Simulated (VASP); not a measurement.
# CdTe: single point with PBE

CdTe:

```
Cd Te
1.0
     0.00000    6.56423    6.56423
     3.28211    0.00000    3.28211
     3.28211    3.28211    0.00000
Cd Te
2 2
Direct
  0.00158 0.98813 0.01006
  0.51011 0.99828 0.99427
  0.36830 0.75025 0.76335
  0.87140 0.76172 0.73282
```

* Program: VASP 6.6.1
* Task: single point
* Functional: PBE
* Potentials or basis: VASP PAW PBE potentials, release 64 (Cd, Te)
* Cutoff: 520 eV
* k mesh: 3 × 5 × 5
* Occupations: fermi-dirac, width 0.08 eV
* Spin: no spin polarisation

```
Pressure               : 1.3 GPa
Largest force          : 0.696 eV/Å
Band gap on the k mesh : 0.60 eV
```

Forces on the atoms (eV/Å):
```
Cd  -0.108 -0.535  0.184
Cd   0.337 -0.257 -0.444
Te  -0.238  0.103  0.359
Te   0.010  0.689 -0.099
```

Stress tensor (GPa, compression positive):
```
 1.38 -0.35 -1.17
-0.35  1.23  0.31
-1.17  0.31  1.32
```

Levels at points of the mesh, in eV from the valence-band top:
```tsv
k point	band 14	band 15	band 16	band 17	band 18	band 19	band 20	band 21	band 22	band 23
(0.00, 0.00, 0.00)	-0.88	-0.74	-0.15	-0.03	0.00	0.60	1.85	4.48	4.55	4.65
```

It took 2 min on 1 thread of Intel(R) Xeon(R) Platinum 8259CL CPU @ 2.50GHz (Skylake/Cascade Lake) (shared host), peak memory 0.36 GiB.

Caveat: spin-orbit coupling is left out, which moves the levels of the heavy elements. PBE gaps usually lie below the measured ones, often by a third to a half.
